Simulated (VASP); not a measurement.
Write the native input for VASP 6.6.1 that does the following.

```yaml
Task: single point
Functional: PBE
Potentials_or_basis: VASP PAW PBE potentials, release 64 (In_d, Sb, As)
Cutoff: 520 eV
k_mesh: 4 × 4 × 4
Occupations: gaussian, width 0.1 eV
Spin: no spin polarisation
Dipole_correction: no
Further_INCAR_settings: ALGO = Normal; EDIFF = 1e-06; NBANDS = 46
```

The structure of In4Sb3As lies in POSCAR:

```
In4Sb3As
1.0
    6.5261802000      0.0000000000      0.0000000000
    0.0000000000      6.5261802000      0.0000000000
    0.0000000000      0.0000000000      6.5261802000
In Sb As
4 3 1
Direct
    0.2416650000      0.7583350000      0.2416650000
    0.2416650000      0.2416650000      0.7583350000
    0.7583350000      0.7583350000      0.7583350000
    0.7583350000      0.2416650000      0.2416650000
    0.0000000000      0.5000000000      0.5000000000
    0.5000000000      0.5000000000      0.0000000000
    0.5000000000      0.0000000000      0.5000000000
    0.0000000000      0.0000000000      0.0000000000
```

These files were run (other wordings do the same):

INCAR

```
SYSTEM = In4Sb3As
PREC = Accurate
ENCUT = 520
EDIFF = 1E-6
ISMEAR = 0
SIGMA = 0.1
LREAL = .FALSE.
LASPH = .TRUE.
NELM = 60
ALGO = Normal
ISIF = 2
LWAVE = .FALSE.
LCHARG = .FALSE.
GGA = PE
NBANDS = 46
```

KPOINTS

```
regular mesh
0
G
  4 4 4
  0 0 0
```

Potentials or basis: VASP PAW PBE potentials, release 64 (In_d, Sb, As).

Launch:

```sh
$ cat potpaw_PBE.64/In_d/POTCAR potpaw_PBE.64/Sb/POTCAR potpaw_PBE.64/As/POTCAR > POTCAR
$ mpirun -np 1 vasp_std > vasp.out
```

It gave:

```yaml
Pressure: 0.0 GPa
Largest_force: 0.009 eV/Å
Band_gap_on_the_k_mesh: zero (bands 36 and 37 overlap by 0.01 eV)
```

Caveat: semilocal functionals underestimate gaps, and a narrow one can read as zero; spin-orbit coupling is left out, which moves the levels of the heavy elements.

Wall time 83 s on 1 thread of Intel(R) Xeon(R) 6975P-C (Granite Rapids), with other jobs on the host, peak memory 0.41 GiB.
